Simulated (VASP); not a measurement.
# Pb (Fd-3m) in VASP: further runs

Runs on Pb. Level: PBEsol. Tasks: single point.

Program: VASP 6.6.1. These are calculated values, not measurements. Logs are shortened: lines on timing, memory, paths and dates and some standing lists are left out, and cuts for length are marked.

**1. The cell of the first run**

Symmetry: Fd-3m, No. 227, cubic system. Conventional cell: a = 6.832 Å, b = 6.832 Å, c = 6.832 Å, α = 90.00°, β = 90.00°, γ = 90.00°. Within 3.9 Å of Pb (site symmetry -43m) lie 4 Pb at 2.96 Å.

This isn't the form of Pb at room conditions, which is fcc.

**2. Single point, PBEsol**

The input, INCAR:

```
ALGO = Normal
EDIFF = 1E-6
ENCUT = 500
GGA = PS
GGA_COMPAT = False
ISIF = 2
ISMEAR = -1
LASPH = True
LCHARG = False
LREAL = False
LWAVE = False
NBANDS = 21
NELM = 120
PREC = Accurate
SIGMA = 0.1
```

The input, KPOINTS:

```
k-points
0
Gamma
  6 6 6
```

The input, POSCAR:

```
Pb
1.0
    0.0000000000      3.4159188272      3.4159188272
    3.4159188272      0.0000000000      3.4159188272
    3.4159188272      3.4159188272      0.0000000000
Pb
2
Direct
    0.5000000000      0.5000000000      0.5000000000
    0.7500000000      0.7500000000      0.7500000000
```

Potentials or basis: VASP PAW PBE potentials, release 64 (Pb_d).

Run with:

```bash
> cat potpaw_PBE.64/Pb_d/POTCAR > POTCAR
> mpirun -np 1 vasp_std > vasp.out
```

OUTCAR:

```text
EDIFF = 1E-6
   ENCUT = 500
   GGA = PS
   ISIF = 2
   ISMEAR = -1
   LASPH = True
   LREAL = False
   NELM = 120
   PREC = Accurate

 ion  position               nearest neighbor table
   1  0.500  0.500  0.500-   2 2.96   2 2.96   2 2.96   2 2.96
   2  0.750  0.750  0.750-   1 2.96   1 2.96   1 2.96   1 2.96

  LATTYP: Found a face centered cubic cell.
 ALAT       =     6.8318376544

  Lattice vectors:

 A1 = (   0.0000000000,   3.4159188272,   3.4159188272)
 A2 = (   3.4159188272,   0.0000000000,   3.4159188272)
 A3 = (   3.4159188272,   3.4159188272,   0.0000000000)

Analysis of symmetry for initial positions (statically):
=====================================================================
 Subroutine PRICEL returns:
 Original cell was already a primitive cell.

 Routine SETGRP: Setting up the symmetry group for a
 face centered cubic supercell.

 Subroutine GETGRP returns: Found 48 space group operations
 (whereof 24 operations were pure point group operations)
 out of a pool of 48 trial point group operations.

The static configuration has the point symmetry T_d .
 The point group associated with its full space group is O_h .

Analysis of symmetry for dynamics (positions and initial velocities):
=====================================================================
 Subroutine PRICEL returns:
 Original cell was already a primitive cell.

 Routine SETGRP: Setting up the symmetry group for a
 face centered cubic supercell.

 Subroutine GETGRP returns: Found 48 space group operations
 (whereof 24 operations were pure point group operations)
 out of a pool of 48 trial point group operations.

The dynamic configuration has the point symmetry T_d .
 The point group associated with its full space group is O_h .

 Subroutine INISYM returns: Found 48 space group operations
 (whereof 24 operations are pure point group operations),
 and found     1 'primitive' translations

----------------------------------------------------------------------------------------

                                     Primitive cell

  volume of cell :      79.7173

  direct lattice vectors                    reciprocal lattice vectors
     0.000000000  3.415918827  3.415918827    -0.146373502  0.146373502  0.146373502
     3.415918827  0.000000000  3.415918827     0.146373502 -0.146373502  0.146373502
     3.415918827  3.415918827  0.000000000     0.146373502  0.146373502 -0.146373502

  length of vectors
[... 67 lines left out ...]
   ISPIN  =      1    spin polarized calculation?
   LNONCOLLINEAR =      F non collinear calculations
   LSORBIT =      F    spin-orbit coupling
   LASPH  =      T    aspherical Exc in radial PAW
   ENCUT  =  500.0 eV  36.75 Ry    6.06 a.u.   8.81  8.81  8.81*2*pi/ulx,y,z
   NELM   =    120;   NELMIN=  2; NELMDL= -5     # of ELM steps
   EDIFF  = 0.1E-05   stopping-criterion for ELM
   LREAL  =      F    real-space projection
   EDIFFG = 0.1E-04   stopping-criterion for IOM
   NSW    =      0    number of steps for IOM
   IBRION =     -1    ionic relax: 0-MD 1-quasi-New 2-CG
   NFREE  =      0    steps in history (QN), initial steepest desc. (CG)
   ISIF   =      2    stress and relaxation
   ISYM   =      2    0-nonsym 1-usesym 2-fastsym
   POTIM  = 0.5000    time-step for ionic-motion
   TEBEG  =    0.0;   TEEND  =   0.0 temperature during run
   PSTRESS=    0.0 pullay stress
   NELECT =      28.0000    total number of electrons
   NUPDOWN=      -1.0000    fix difference up-down
   EMIN   =  10.00;   EMAX   =-10.00  energy-range for DOS
   EFERMI =   0.00;   METHOD = LEGACY
   ISMEAR =    -1;   SIGMA  =   0.10  broadening in eV -4-tet -1-fermi 0-gaus
   EFERMI_NEDOS =   21; number of points for ismear=-14 and -15
   IALGO  =     38    algorithm
   IMIX   =      4    mixing-type and parameters
     AMIX     =   0.40;   BMIX     =  1.00
     AMIX_MAG =   1.60;   BMIX_MAG =  1.00
  volume/ion in A,a.u.               =      39.86       268.98
  Fermi-wavevector in a.u.,A,eV,Ry     =   1.155074  2.182774 18.152851  1.334197
  Thomas-Fermi vector in A             =   2.291706
   LORBIT       =      0    0 simple, 1 ext, 2 COOP (PROOUT), +10 PAW based schemes
   GGA     = PS    functional components
   LHFCALC =     F    Hartree Fock is set to
   AEXX    =    0.0000 exact exchange contribution
   IVDW    =     0    specifies the selected vdW correction
   LEPSILON=     F    determine dielectric tensor
   LRPA    =     F    only Hartree local field effects (RPA)
 non-spin polarized calculation
  energy-cutoff  :      500.00
  volume of cell :       79.72
 maximum number of plane-waves:      2085
   NGX = 17   NGY = 17   NGZ = 17

 number of electron      28.0000009 magnetization

 Free energy of the ion-electron system (eV)
  ---------------------------------------------------
  ext. energy  EPLUGINS =         0.00000000
  ---------------------------------------------------
  free energy    TOTEN  =        -7.33845483 eV

  energy without entropy =       -7.31567208  energy(sigma->0) =       -7.32706345

 E-fermi :   4.2652     XC(G=0):  -8.7046

 val. band max:        4.2617893663   @ k =   0.1667   0.0000   0.0000
 cond. band min:       4.3351636498   @ k =   0.1667   0.0000   0.0000
 fundamental gap:      0.0733742835
 Fermi energy:         4.2651592112

 k-point     1 :       0.0000    0.0000    0.0000
  band No.  band energies     occupation
      1     -12.8189      2.00000
      2     -12.8189      2.00000
      3     -12.8189      2.00000
      4     -12.7372      2.00000
      5     -12.7372      2.00000
      6     -12.2820      2.00000
[... 373 lines left out ...]
     20      13.0302      0.00000
     21      14.1698      0.00000

------------------------ aborting loop because EDIFF is reached ----------------------------------------

  FORCE on cell =-STRESS in cart. coord.  units (eV):
  Direction    XX          YY          ZZ          XY          YZ          ZX
  --------------------------------------------------------------------------------------
  -------------------------------------------------------------------------------------
  Total        0.5867331      0.5867331      0.5867331     -0.0000000      0.0000000     -0.0000000
  in kB       11.7923010     11.7923010     11.7923010     -0.0000000      0.0000000     -0.0000000
  external PRESSURE =      11.7923010 kB  Pullay stress =       0.0000000 kB

 VOLUME and BASIS-vectors are now :
 -----------------------------------------------------------------------------
  energy-cutoff  :      500.00
  volume of cell :       79.72
      direct lattice vectors                 reciprocal lattice vectors
     0.000000000  3.415918827  3.415918827    -0.146373502  0.146373502  0.146373502
     3.415918827  0.000000000  3.415918827     0.146373502 -0.146373502  0.146373502
     3.415918827  3.415918827  0.000000000     0.146373502  0.146373502 -0.146373502

 POSITION                                       TOTAL-FORCE (eV/Angst)
 -----------------------------------------------------------------------------------
      3.41592      3.41592      3.41592         0.000000      0.000000      0.000000
      5.12388      5.12388      5.12388        -0.000000     -0.000000     -0.000000
 -----------------------------------------------------------------------------------
    total drift:                                0.000000      0.000000      0.000000

  FREE ENERGIE OF THE ION-ELECTRON SYSTEM (eV)
  ---------------------------------------------------
  free  energy   TOTEN  =        -7.3384548271 eV

  energy  without entropy=       -7.3156720792  energy(sigma->0) =       -7.32706345
```

stdout:

```text
POSCAR found type information on POSCAR Pb
 POSCAR found :  1 types and       2 ions
 scaLAPACK will be used
 -----------------------------------------------------------------------------
|                                                                             |
|                                                                             |
|     You enforced a specific xc type in the INCAR file but a different       |
|     I HOPE YOU KNOW WHAT YOU ARE DOING!                                     |
|                                                                             |
 -----------------------------------------------------------------------------

 LDA part: xc-table for (Slater+PW92), standard interpolation
 POSCAR, INCAR and KPOINTS ok, starting setup
 FFT: planning ... GRIDC
 FFT: planning ... GRID_SOFT
 FFT: planning ... GRID
 WAVECAR not read
 entering main loop
```

Run time: 36 s. Hardware: 1 thread of Intel Xeon (Emerald Rapids), shared host; peak memory 0.2 GiB.

What came out:

```
Free energy            : -7.3385 eV
Pressure               : 1.2 GPa
Band gap on the k mesh : zero (bands 14 and 15 overlap by 1.18 eV)
```

Caveat: the PAW data sets were made with another functional, which shifts forces and pressure a little; spin-orbit coupling is left out, which moves the levels of the heavy elements.

**3. Single point, PBEsol**

This run uses another cell than the first one, of 40.67 Å³/atom.

The input, INCAR:

```
  ALGO = Normal
  EDIFF = 1E-6
  ENCUT = 500
  GGA = PS
  GGA_COMPAT = F
  ISIF = 2
  ISMEAR = -1
  LASPH = T
  LCHARG = F
  LREAL = F
  LWAVE = F
  NBANDS = 21
  NELM = 120
  PREC = Accurate
  SIGMA = 0.1
```

KPOINTS is that of step 2.

The input, POSCAR:

```
Pb
1.0
    0.0000000000      3.4390000600      3.4390000600
    3.4390000600      0.0000000000      3.4390000600
    3.4390000600      3.4390000600      0.0000000000
Pb
2
Direct
    0.5000000000      0.5000000000      0.5000000000
    0.7500000000      0.7500000000      0.7500000000
```

Potentials or basis: VASP PAW PBE potentials, release 64 (Pb_d).

Run with:

```bash
> cat potpaw_PBE.64/Pb_d/POTCAR > POTCAR
> mpirun -np 1 vasp_std > vasp.out
```

OUTCAR:

```text
EDIFF = 1E-6
   ENCUT = 500
   GGA = PS
   ISIF = 2
   ISMEAR = -1
   LASPH = T
   LREAL = F
   NELM = 120
   PREC = Accurate

 ion  position               nearest neighbor table
   1  0.500  0.500  0.500-   2 2.98   2 2.98   2 2.98   2 2.98
   2  0.750  0.750  0.750-   1 2.98   1 2.98   1 2.98   1 2.98

  LATTYP: Found a face centered cubic cell.
 ALAT       =     6.8780001200

  Lattice vectors:

 A1 = (   0.0000000000,   3.4390000600,   3.4390000600)
 A2 = (   3.4390000600,   0.0000000000,   3.4390000600)
 A3 = (   3.4390000600,   3.4390000600,   0.0000000000)

Analysis of symmetry for initial positions (statically):
=====================================================================
 Subroutine PRICEL returns:
 Original cell was already a primitive cell.

 Routine SETGRP: Setting up the symmetry group for a
 face centered cubic supercell.

 Subroutine GETGRP returns: Found 48 space group operations
 (whereof 24 operations were pure point group operations)
 out of a pool of 48 trial point group operations.

The static configuration has the point symmetry T_d .
 The point group associated with its full space group is O_h .

Analysis of symmetry for dynamics (positions and initial velocities):
=====================================================================
 Subroutine PRICEL returns:
 Original cell was already a primitive cell.

 Routine SETGRP: Setting up the symmetry group for a
 face centered cubic supercell.

 Subroutine GETGRP returns: Found 48 space group operations
 (whereof 24 operations were pure point group operations)
 out of a pool of 48 trial point group operations.

The dynamic configuration has the point symmetry T_d .
 The point group associated with its full space group is O_h .
[... 99 lines left out ...]
   TEBEG  =    0.0;   TEEND  =   0.0 temperature during run
   PSTRESS=    0.0 pullay stress
   NELECT =      28.0000    total number of electrons
   NUPDOWN=      -1.0000    fix difference up-down
   EMIN   =  10.00;   EMAX   =-10.00  energy-range for DOS
   EFERMI =   0.00;   METHOD = LEGACY
   ISMEAR =    -1;   SIGMA  =   0.10  broadening in eV -4-tet -1-fermi 0-gaus
   EFERMI_NEDOS =   21; number of points for ismear=-14 and -15
   IALGO  =     38    algorithm
   IMIX   =      4    mixing-type and parameters
     AMIX     =   0.40;   BMIX     =  1.00
     AMIX_MAG =   1.60;   BMIX_MAG =  1.00
  volume/ion in A,a.u.               =      40.67       274.47
  Fermi-wavevector in a.u.,A,eV,Ry     =   1.147322  2.168124 17.909999  1.316348
  Thomas-Fermi vector in A             =   2.284002
   LORBIT       =      0    0 simple, 1 ext, 2 COOP (PROOUT), +10 PAW based schemes
   GGA     = PS    functional components
   LHFCALC =     F    Hartree Fock is set to
   AEXX    =    0.0000 exact exchange contribution
   IVDW    =     0    specifies the selected vdW correction
   LEPSILON=     F    determine dielectric tensor
   LRPA    =     F    only Hartree local field effects (RPA)
 non-spin polarized calculation
  energy-cutoff  :      500.00
  volume of cell :       81.34
 maximum number of plane-waves:      2085
   NGX = 17   NGY = 17   NGZ = 17

 number of electron      28.0000001 magnetization

 Free energy of the ion-electron system (eV)
  ---------------------------------------------------
  ext. energy  EPLUGINS =         0.00000000
  ---------------------------------------------------
  free energy    TOTEN  =        -7.34746583 eV

  energy without entropy =       -7.32433398  energy(sigma->0) =       -7.33589990

 E-fermi :   4.0841     XC(G=0):  -8.6171

 val. band max:        4.0737394572   @ k =   0.1667   0.0000   0.0000
 cond. band min:       4.1546372622   @ k =   0.1667   0.0000   0.0000
 fundamental gap:      0.0808978050
 Fermi energy:         4.0840991727

 k-point     1 :       0.0000    0.0000    0.0000
  band No.  band energies     occupation
      1     -12.9611      2.00000
      2     -12.9611      2.00000
      3     -12.9611      2.00000
      4     -12.8829      2.00000
      5     -12.8829      2.00000
      6     -12.4502      2.00000
[... 373 lines left out ...]
     20      12.7177      0.00000
     21      13.8981      0.00000

------------------------ aborting loop because EDIFF is reached ----------------------------------------

  FORCE on cell =-STRESS in cart. coord.  units (eV):
  Direction    XX          YY          ZZ          XY          YZ          ZX
  --------------------------------------------------------------------------------------
  -------------------------------------------------------------------------------------
  Total        0.2447513      0.2447513      0.2447513      0.0000000     -0.0000000      0.0000000
  in kB        4.8206876      4.8206876      4.8206876      0.0000000     -0.0000000      0.0000000
  external PRESSURE =       4.8206876 kB  Pullay stress =       0.0000000 kB

 VOLUME and BASIS-vectors are now :
 -----------------------------------------------------------------------------
  energy-cutoff  :      500.00
  volume of cell :       81.34
      direct lattice vectors                 reciprocal lattice vectors
     0.000000000  3.439000060  3.439000060    -0.145391100  0.145391100  0.145391100
     3.439000060  0.000000000  3.439000060     0.145391100 -0.145391100  0.145391100
     3.439000060  3.439000060  0.000000000     0.145391100  0.145391100 -0.145391100

 POSITION                                       TOTAL-FORCE (eV/Angst)
 -----------------------------------------------------------------------------------
      3.43900      3.43900      3.43900        -0.000000      0.000000     -0.000000
      5.15850      5.15850      5.15850         0.000000     -0.000000      0.000000
 -----------------------------------------------------------------------------------
    total drift:                                0.000000      0.000000      0.000000

  FREE ENERGIE OF THE ION-ELECTRON SYSTEM (eV)
  ---------------------------------------------------
  free  energy   TOTEN  =        -7.3474658267 eV

  energy  without entropy=       -7.3243339815  energy(sigma->0) =       -7.33589990
```

OSZICAR:

```text
N       E                     dE             d eps       ncg     rms          rms(c)
DAV:   1     0.297961988876E+03    0.29796E+03   -0.13822E+04   672   0.145E+03
DAV:   2     0.153837729105E+02   -0.28258E+03   -0.27567E+03   672   0.388E+02
DAV:   3    -0.657428157537E+01   -0.21958E+02   -0.21769E+02   817   0.137E+02
DAV:   4    -0.735601374843E+01   -0.78173E+00   -0.78140E+00   757   0.316E+01
DAV:   5    -0.739745047755E+01   -0.41437E-01   -0.41436E-01   959   0.652E+00    0.155E+00
DAV:   6    -0.736235640836E+01    0.35094E-01   -0.37885E-02   960   0.245E+00    0.876E-01
DAV:   7    -0.734699368864E+01    0.15363E-01   -0.33010E-02   925   0.242E+00    0.166E-01
DAV:   8    -0.734739622977E+01   -0.40254E-03   -0.66989E-03   853   0.105E+00    0.436E-02
DAV:   9    -0.734742003459E+01   -0.23805E-04   -0.67144E-04   932   0.397E-01    0.316E-02
DAV:  10    -0.734746410876E+01   -0.44074E-04   -0.12232E-04   765   0.117E-01    0.521E-03
DAV:  11    -0.734746559642E+01   -0.14877E-05   -0.49532E-06   844   0.210E-02    0.311E-03
DAV:  12    -0.734746582665E+01   -0.23023E-06   -0.18951E-06   641   0.184E-02
   1 F= -.73474658E+01 E0= -.73358999E+01  d E =-.231318E-01
```

stdout:

```text
POSCAR found type information on POSCAR Pb
 POSCAR found :  1 types and       2 ions
 scaLAPACK will be used
 -----------------------------------------------------------------------------
|                                                                             |
|                                                                             |
|     You enforced a specific xc type in the INCAR file but a different       |
|     I HOPE YOU KNOW WHAT YOU ARE DOING!                                     |
|                                                                             |
 -----------------------------------------------------------------------------

 LDA part: xc-table for (Slater+PW92), standard interpolation
 POSCAR, INCAR and KPOINTS ok, starting setup
 FFT: planning ... GRIDC
 FFT: planning ... GRID_SOFT
 FFT: planning ... GRID
 WAVECAR not read
 entering main loop
```

It took 30 s on 1 thread of Intel Xeon (Emerald Rapids), shared host; peak memory 0.2 GiB.

What came out:

| Item | Value |
| --- | --- |
| Free energy | -7.3475 eV |
| Pressure | 0.5 GPa |
| Band gap on the k mesh | zero (bands 14 and 15 overlap by 1.15 eV) |

Caveat: the PAW data sets were made with another functional, which shifts forces and pressure a little; spin-orbit coupling is left out, which moves the levels of the heavy elements.

The gap in the log of VASP goes by the Fermi energy; the results here count the filled bands.